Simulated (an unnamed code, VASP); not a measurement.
**One calculation of K, two programs**

File INCAR:

```
PREC = Accurate
ENCUT = 600
EDIFF = 1E-7
ISMEAR = 0
SIGMA = 0.1
LREAL = F
LASPH = T
NELM = 100
ALGO = Normal
ISIF = 3
LWAVE = F
LCHARG = F
GGA = PE
IBRION = 2
NSW = 90
EDIFFG = -0.04
```

File KPOINTS:

```
Automatic mesh
0
Gamma
  4 4 2
```

POSCAR

```
K
1.0
    4.8654261329     -2.9015632211      0.0000000000
    4.8654261329      2.9015632211      0.0000000000
   -2.7175793434      0.0000000000     12.5970659544
K
4
Direct
    0.0504000000      0.0504000000      0.0996000000
    0.9496000000      0.9496000000      0.9004000000
    0.5050000000      0.5050000000      0.6000000000
    0.4950000000      0.4950000000      0.4000000000
```

Input for the unnamed code:

```yaml
crystal:
  lattice:
    - [4.8654261329, -2.9015632211, 0.0]
    - [4.8654261329, 2.9015632211, 0.0]
    - [-2.7175793434, 0.0, 12.5970659544]
  atoms:
    - { symbol: K, position: [0.0504, 0.0504, 0.0996] }
    - { symbol: K, position: [0.9496, 0.9496, 0.9004] }
    - { symbol: K, position: [0.505, 0.505, 0.6] }
    - { symbol: K, position: [0.495, 0.495, 0.4] }
basis:
  ecutwfc: 420
kpoints:
  mp_grid: { grid: [4, 4, 2] }
hamiltonian:
  xc: pbe
scf:
  occupations: { method: gaussian, width: 0.1 }
  lower_state_search: "off"
output:
  forces: true
  stress: true
  eigenvalues: true
relax:
  adjacent_minimum: "off"
  f_tol: 0.04
  max_steps: 70
  cell: { stress_tol: 0.4 }
```

Alike in both runs: task relaxation of cell and atoms; functional PBE; k mesh 4 × 4 × 2; occupations gaussian, width 0.1 eV; no spin polarisation.

|  | VASP | unnamed code |
| --- | --- | --- |
| version | VASP 6.6.1 | unnamed code |
| potentials or method | VASP PAW PBE potentials, release 64 (K_sv), cutoff 600 eV | scalar-relativistic, plane waves, PAW |
| valence electrons in the cell | 36 | 36 |

The unnamed code gave:

- gap on the k mesh at the Fermi level, each at its own relaxed structure (eV): none
- relaxed volume (Å³/atom): 74.87
- relaxed length of the cell vector where the two differ most (Å): 4.860

Question: What did VASP give for the same quantities?

Answer: gap on the k mesh at the Fermi level, each at its own relaxed structure (eV): none; relaxed volume (Å³/atom): 75.29; relaxed length of the cell vector where the two differ most (Å): 4.585.

A gap of «none» marks a metal or a gap that the smearing closes. One of these differences is far larger than is usual between the two programs; its cause wasn't traced.

Noted on VASP's run: the volume moved by over 15 %.
